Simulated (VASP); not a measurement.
# GeSe (Pnma) in VASP: a series of runs

GeSe is run at these levels: PBE; tasks: relaxation of the atoms, single point.

Everything below comes from runs of VASP 6.6.1. Logs are shortened: lines on timing, memory, paths and dates and some standing lists are left out, and cuts for length are marked.

### 1 The cell of the first run

It takes space group Pnma (No. 62, orthorhombic). The conventional cell has a = 11.219 Å, b = 3.884 Å, c = 4.523 Å, α = 90.00°, β = 90.00°, γ = 90.00°. Ge (site symmetry m) has 6 Se at 2.59 to 3.53 Å and 2 Ge at 3.62 Å within 3.7 Å. Within 3.6 Å of Se (site symmetry m) lie 6 Ge at 2.59 to 3.53 Å.

### 2 Relaxation of the atoms, PBE

File INCAR:

```
SYSTEM = GeSe
  ALGO = Normal
  EDIFF = 1E-7
  EDIFFG = -0.03
  ENCUT = 450
  GGA = PE
  GGA_COMPAT = .FALSE.
  IBRION = 2
  ISIF = 2
  ISMEAR = -1
  ISYM = 0
  LASPH = .TRUE.
  LCHARG = .FALSE.
  LREAL = .FALSE.
  LWAVE = .FALSE.
  NELM = 120
  NELMIN = 4
  NSW = 100
  PREC = Accurate
  SIGMA = 0.01
```

File KPOINTS:

```
Automatic mesh
0
Gamma
  1 2 2
  0.25 0.25 0.25
```

File POSCAR:

```
GeSe
1.0
   11.2194459300      0.0000000000      0.0000000000
    0.0000000000      3.8843070200      0.0000000000
    0.0000000000      0.0000000000      4.5229355300
Ge Se
4 4
Direct
    0.1272953500      0.2500000000      0.1200045900
    0.8727046500      0.7500000000      0.8799954100
    0.3727046500      0.7500000000      0.6200045900
    0.6272953500      0.2500000000      0.3799954100
    0.8526871300      0.2500000000      0.4988831900
    0.1473128700      0.7500000000      0.5011168100
    0.6473128700      0.7500000000      0.9988831900
    0.3526871300      0.2500000000      0.0011168100
```

Potentials or basis: VASP PAW PBE potentials, release 64 (Ge_d, Se).

Run with:

```sh
$ cat potpaw_PBE.64/Ge_d/POTCAR potpaw_PBE.64/Se/POTCAR > POTCAR
$ mpirun -np 1 vasp_std > vasp.out
```

OUTCAR:

```text
SYSTEM = GeSe
   EDIFF = 1E-7
   EDIFFG = -0.03
   ENCUT = 450
   GGA = PE
   IBRION = 2
   ISIF = 2
   ISMEAR = -1
   ISYM = 0
   LASPH = .TRUE.
   LREAL = .FALSE.
   NELM = 120
   NELMIN = 4
   NSW = 100
   PREC = Accurate

 ion  position               nearest neighbor table
   1  0.127  0.250  0.120-   8 2.59   6 2.61   6 2.61
   2  0.873  0.750  0.880-   7 2.59   5 2.61   5 2.61
   3  0.373  0.750  0.620-   6 2.59   8 2.61   8 2.61
   4  0.627  0.250  0.380-   5 2.59   7 2.61   7 2.61
   5  0.853  0.250  0.499-   4 2.59   2 2.61   2 2.61
   6  0.147  0.750  0.501-   3 2.59   1 2.61   1 2.61
   7  0.647  0.750  0.999-   2 2.59   4 2.61   4 2.61
   8  0.353  0.250  0.001-   1 2.59   3 2.61   3 2.61

IMPORTANT INFORMATION: All symmetrisations will be switched off!
NOSYMM: (Re-)initialisation of all symmetry stuff for point group C_1.

----------------------------------------------------------------------------------------

                                     Primitive cell

  volume of cell :     197.1085

  direct lattice vectors                    reciprocal lattice vectors
    11.219445930  0.000000000  0.000000000     0.089130961  0.000000000  0.000000000
     0.000000000  3.884307020  0.000000000     0.000000000  0.257446179  0.000000000
     0.000000000  0.000000000  4.522935530     0.000000000  0.000000000  0.221095347

  length of vectors
    11.219445930  3.884307020  4.522935530     0.089130961  0.257446179  0.221095347

  position of ions in fractional coordinates (direct lattice)
     0.127295350  0.250000000  0.120004590
     0.872704650  0.750000000  0.879995410
     0.372704650  0.750000000  0.620004590
     0.627295350  0.250000000  0.379995410
     0.852687130  0.250000000  0.498883190
     0.147312870  0.750000000  0.501116810
     0.647312870  0.750000000  0.998883190
     0.352687130  0.250000000  0.001116810

  ion indices of the primitive-cell ions
   primitive index   ion index
                 1           1
                 2           2
                 3           3
                 4           4
                 5           5
                 6           6
                 7           7
                 8           8

----------------------------------------------------------------------------------------

 KPOINTS: Automatic mesh

Automatic generation of k-mesh.
 Grid dimensions read from file:
 generate k-points for:    1    2    2

 Generating k-lattice:

  Cartesian coordinates                     Fractional coordinates (reciprocal lattice)
     0.089130961  0.000000000  0.000000000     1.000000000  0.000000000  0.000000000
     0.000000000  0.128723089  0.000000000     0.000000000  0.500000000  0.000000000
     0.000000000  0.000000000  0.110547673     0.000000000  0.000000000  0.500000000

  Length of vectors
     0.089130961  0.128723089  0.110547673

  Shift w.r.t. Gamma in fractional coordinates (k-lattice)
     0.250000000  0.250000000  0.250000000

 Subroutine IBZKPT returns following result:
 ===========================================

 Found     16 irreducible k-points:

 Following reciprocal coordinates:
            Coordinates               Weight
  0.250000  0.125000  0.125000      2.000000
 -0.250000  0.125000 -0.125000      2.000000
 -0.250000 -0.125000  0.125000      2.000000
  0.250000 -0.125000 -0.125000      2.000000
  0.250000 -0.375000  0.125000      2.000000
 -0.250000 -0.375000 -0.125000      2.000000
[... 8 lines left out ...]
 -0.250000  0.375000 -0.375000      2.000000
  0.250000  0.375000  0.375000      2.000000
   k-points           NKPTS =     16   k-points in BZ     NKDIM =     16   number of bands    NBANDS=     48
   number of dos      NEDOS =    301   number of ions     NIONS =      8
   total plane-waves  NPLWV =  71680
   dimension x,y,z NGX =    80 NGY =   28 NGZ =   32
   dimension x,y,z NGXF=   160 NGYF=   56 NGZF=   64
   ions per type =               4   4
   NGX,Y,Z   is equivalent  to a cutoff of  11.85, 11.98, 11.76 a.u.
   NGXF,Y,Z  is equivalent  to a cutoff of  23.71, 23.97, 23.52 a.u.
 SYSTEM =  GeSe
   PREC   = accura    normal or accurate (medium, high low for compatibility)
   ISTART =      0    job   : 0-new  1-cont  2-samecut
   ICHARG =      2    charge: 1-file 2-atom 10-const
   ISPIN  =      1    spin polarized calculation?
   LNONCOLLINEAR =      F non collinear calculations
   LSORBIT =      F    spin-orbit coupling
   LASPH  =      T    aspherical Exc in radial PAW
   ENCUT  =  450.0 eV  33.07 Ry    5.75 a.u.  19.41  6.72  7.82*2*pi/ulx,y,z
   NELM   =    120;   NELMIN=  4; NELMDL= -5     # of ELM steps
   EDIFF  = 0.1E-06   stopping-criterion for ELM
   LREAL  =      F    real-space projection
   EDIFFG = -.3E-01   stopping-criterion for IOM
   NSW    =    100    number of steps for IOM
   IBRION =      2    ionic relax: 0-MD 1-quasi-New 2-CG
   NFREE  =      1    steps in history (QN), initial steepest desc. (CG)
   ISIF   =      2    stress and relaxation
   ISYM   =      0    0-nonsym 1-usesym 2-fastsym
   POTIM  = 0.5000    time-step for ionic-motion
   TEBEG  =    0.0;   TEEND  =   0.0 temperature during run
   PSTRESS=    0.0 pullay stress
   NELECT =      80.0000    total number of electrons
   NUPDOWN=      -1.0000    fix difference up-down
   EMIN   =  10.00;   EMAX   =-10.00  energy-range for DOS
   EFERMI =   0.00;   METHOD = LEGACY
   ISMEAR =    -1;   SIGMA  =   0.01  broadening in eV -4-tet -1-fermi 0-gaus
   EFERMI_NEDOS =   21; number of points for ismear=-14 and -15
   IALGO  =     38    algorithm
   IMIX   =      4    mixing-type and parameters
     AMIX     =   0.40;   BMIX     =  1.00
     AMIX_MAG =   1.60;   BMIX_MAG =  1.00
  volume/ion in A,a.u.               =      24.64       166.27
  Fermi-wavevector in a.u.,A,eV,Ry     =   1.212094  2.290526 19.989303  1.469172
  Thomas-Fermi vector in A             =   2.347589
   LORBIT       =      0    0 simple, 1 ext, 2 COOP (PROOUT), +10 PAW based schemes
   GGA     = PE    functional components
   LHFCALC =     F    Hartree Fock is set to
   AEXX    =    0.0000 exact exchange contribution
   IVDW    =     0    specifies the selected vdW correction
   LEPSILON=     F    determine dielectric tensor
   LRPA    =     F    only Hartree local field effects (RPA)
 conjugate gradient relaxation of ions
 non-spin polarized calculation
  energy-cutoff  :      450.00
  volume of cell :      197.11
 maximum number of plane-waves:      4287
 NGX is ok and might be reduce to    80

--------------------------------------- Ionic step        1  -------------------------------------------

 number of electron      80.0000007 magnetization

 Free energy of the ion-electron system (eV)
  ---------------------------------------------------
  ext. energy  EPLUGINS =         0.00000000
  ---------------------------------------------------
  free energy    TOTEN  =       -33.89708836 eV

  energy without entropy =      -33.89708836  energy(sigma->0) =      -33.89708836

------------------------ aborting loop because EDIFF is reached ----------------------------------------

  FORCE on cell =-STRESS in cart. coord.  units (eV):
  Direction    XX          YY          ZZ          XY          YZ          ZX
  --------------------------------------------------------------------------------------
  -------------------------------------------------------------------------------------
  Total       -0.3715042     -0.7039750      0.4162387      0.0000051     -0.0000116      0.0000293
  in kB       -3.0197362     -5.7221928      3.3833559      0.0000415     -0.0000942      0.0002384
  external PRESSURE =      -1.7861910 kB  Pullay stress =       0.0000000 kB

 VOLUME and BASIS-vectors are now :
 -----------------------------------------------------------------------------
  energy-cutoff  :      450.00
  volume of cell :      197.11
      direct lattice vectors                 reciprocal lattice vectors
    11.219445930  0.000000000  0.000000000     0.089130961  0.000000000  0.000000000
     0.000000000  3.884307020  0.000000000     0.000000000  0.257446179  0.000000000
     0.000000000  0.000000000  4.522935530     0.000000000  0.000000000  0.221095347
[... 43 lines left out ...]
 POSITION                                       TOTAL-FORCE (eV/Angst)
 -----------------------------------------------------------------------------------
      1.42670      0.97108      0.54022        -0.020239     -0.000001     -0.026391
      9.79275      2.91323      3.98271         0.020227     -0.000001      0.026352
      4.18302      2.91323      2.80170         0.020216      0.000000     -0.026391
      7.03642      0.97108      1.72124        -0.020175     -0.000000      0.026371
      9.56628      0.97108      2.25370        -0.006315      0.000001     -0.030062
      1.65317      2.91323      2.26924         0.006300      0.000001      0.030075
      7.26290      2.91323      4.51517         0.006297      0.000000     -0.030052
      3.95655      0.97108      0.00777        -0.006311     -0.000001      0.030098
 -----------------------------------------------------------------------------------
    total drift:                               -0.000034      0.000000     -0.000090

  FREE ENERGIE OF THE ION-ELECTRON SYSTEM (eV)
  ---------------------------------------------------
  free  energy   TOTEN  =       -33.8981178274 eV

  energy  without entropy=      -33.8981178274  energy(sigma->0) =      -33.89811783

--------------------------------------- Ionic step        3  -------------------------------------------

 number of electron      80.0000015 magnetization

 Free energy of the ion-electron system (eV)
  ---------------------------------------------------
  ext. energy  EPLUGINS =         0.00000000
  ---------------------------------------------------
  free energy    TOTEN  =       -33.89853425 eV

  energy without entropy =      -33.89853425  energy(sigma->0) =      -33.89853425

 E-fermi :   3.6294     XC(G=0):  -9.5829

 val. band max:        3.3678963456   @ k =   0.2500  -0.1250  -0.1250
 cond. band min:       4.9441126767   @ k =   0.2500   0.3750  -0.1250
 fundamental gap:      1.5762163311
 Fermi energy:         3.6293962453

 k-point     1 :       0.2500    0.1250    0.1250
  band No.  band energies     occupation
      1     -20.8491      2.00000
      2     -20.8488      2.00000
      3     -20.8484      2.00000
      4     -20.8479      2.00000
      5     -20.8463      2.00000
      6     -20.8462      2.00000
[... 827 lines left out ...]
 POSITION                                       TOTAL-FORCE (eV/Angst)
 -----------------------------------------------------------------------------------
      1.42465      0.97108      0.53672        -0.005772     -0.000001      0.009060
      9.79479      2.91323      3.98621         0.005850     -0.000002     -0.008976
      4.18506      2.91323      2.79820         0.005864      0.000001      0.008926
      7.03438      0.97108      1.72475        -0.005789     -0.000001     -0.009020
      9.56573      0.97108      2.24997        -0.003876      0.000002      0.005196
      1.65372      2.91323      2.27297         0.003798      0.000001     -0.005231
      7.26345      2.91323      4.51143         0.003802      0.000001      0.005228
      3.95600      0.97108      0.01150        -0.003877     -0.000001     -0.005183
 -----------------------------------------------------------------------------------
    total drift:                                0.000067     -0.000000      0.000030

  FREE ENERGIE OF THE ION-ELECTRON SYSTEM (eV)
  ---------------------------------------------------
  free  energy   TOTEN  =       -33.8985342488 eV

  energy  without entropy=      -33.8985342488  energy(sigma->0) =      -33.89853425

 reached required accuracy - stopping structural energy minimisation
```

It took 3.5 min on 1 thread of Oxide Virtual Turin-like, shared host; peak memory 0.27 GiB.

Results:

| Property | Result |
| --- | --- |
| Free energy | -33.8985 eV |
| Energy gained by relaxing | 0.2 meV/atom |
| Ionic steps | 3 |
| Pressure after relaxing | -0.4 GPa |
| Largest force after relaxing | 0.011 eV/Å |
| Band gap on the k mesh | 1.58 eV (least direct gap 1.79 eV) |

Forces in eV/Å, atoms in the order of the input:
```
Ge  -0.006  0.000  0.009
Ge   0.006  0.000 -0.009
Ge   0.006  0.000  0.009
Ge  -0.006  0.000 -0.009
Se  -0.004  0.000  0.005
Se   0.004  0.000 -0.005
Se   0.004  0.000  0.005
Se  -0.004  0.000 -0.005
```

The path:
| step | energy change (eV) | largest force (eV/Å) | pressure (GPa) |
| --- | --- | --- | --- |
| 1 | 0.0000 | 0.0612 | -0.18 |
| 2 | -0.0010 | 0.0333 | -0.26 |
| 3 | -0.0014 | 0.0107 | -0.38 |

Final structure:
```
Ge Se
1.0
    11.21945    0.00000    0.00000
     0.00000    3.88431    0.00000
     0.00000    0.00000    4.52294
Ge Se
4 4
Direct
  0.12698 0.25000 0.11867
  0.87302 0.75000 0.88133
  0.37302 0.75000 0.61867
  0.62698 0.25000 0.38133
  0.85260 0.25000 0.49746
  0.14740 0.75000 0.50254
  0.64740 0.75000 0.99746
  0.35260 0.25000 0.00254
```

Caveat: a shifted mesh leaves out Γ, where band edges can lie. A k mesh can miss the band edges.

### 3 Single point, PBE

File INCAR:

```
SYSTEM = GeSe
ALGO = Normal
EDIFF = 1E-6
ENCUT = 500
GGA = PE
GGA_COMPAT = .False.
ISIF = 2
ISMEAR = -1
LASPH = .True.
LCHARG = .False.
LREAL = .False.
LWAVE = .False.
NBANDS = 50
NELM = 120
PREC = Accurate
SIGMA = 0.01
```

File KPOINTS:

```
k-points
0
Gamma
  3 7 6
  0 0 0
```

File POSCAR:

```
GeSe
1.0
   11.2194459268      0.0000000000      0.0000000000
    0.0000000000      3.8843070184      0.0000000000
    0.0000000000      0.0000000000      4.5229355308
Ge Se
4 4
Direct
    0.1272953465      0.2500000000      0.1200045881
    0.8727046535      0.7500000000      0.8799954119
    0.3727046535      0.7500000000      0.6200045881
    0.6272953465      0.2500000000      0.3799954119
    0.8526871324      0.2500000000      0.4988831947
    0.1473128676      0.7500000000      0.5011168053
    0.6473128676      0.7500000000     -0.0011168053
    0.3526871324      0.2500000000      1.0011168053
```

Potentials or basis: VASP PAW PBE potentials, release 64 (Ge_d, Se).

Run with:

```sh
$ cat potpaw_PBE.64/Ge_d/POTCAR potpaw_PBE.64/Se/POTCAR > POTCAR
$ mpirun -np 1 vasp_std > vasp.out
```

Run time: 5.1 min. Hardware: 1 thread of Oxide Virtual Turin-like, shared host; peak memory 0.36 GiB.

It converged, with:

* Free energy: -33.8778 eV
* Pressure: 0.0 GPa
* Largest force: 0.014 eV/Å
* Band gap on the k mesh: 0.86 eV (least direct gap 0.97 eV)

Forces on the atoms (eV/Å):
```
Ge  -0.010  0.000 -0.009
Ge   0.010  0.000  0.009
Ge   0.010  0.000 -0.009
Ge  -0.010  0.000  0.009
Se   0.008  0.000 -0.010
Se  -0.008  0.000  0.010
Se  -0.008  0.000 -0.010
Se   0.008  0.000  0.010
```

Levels at points of the mesh, in eV from the valence-band top:
| k point | band 38 | band 39 | band 40 | band 41 | band 42 | band 43 |
| --- | --- | --- | --- | --- | --- | --- |
| (0.00, 0.00, 0.00) | -1.01 | -0.72 | -0.11 | 0.86 | 2.64 | 2.66 |
| (0.00, 0.00, 0.50) | -0.88 | -0.37 | -0.37 | 1.33 | 1.33 | 1.98 |
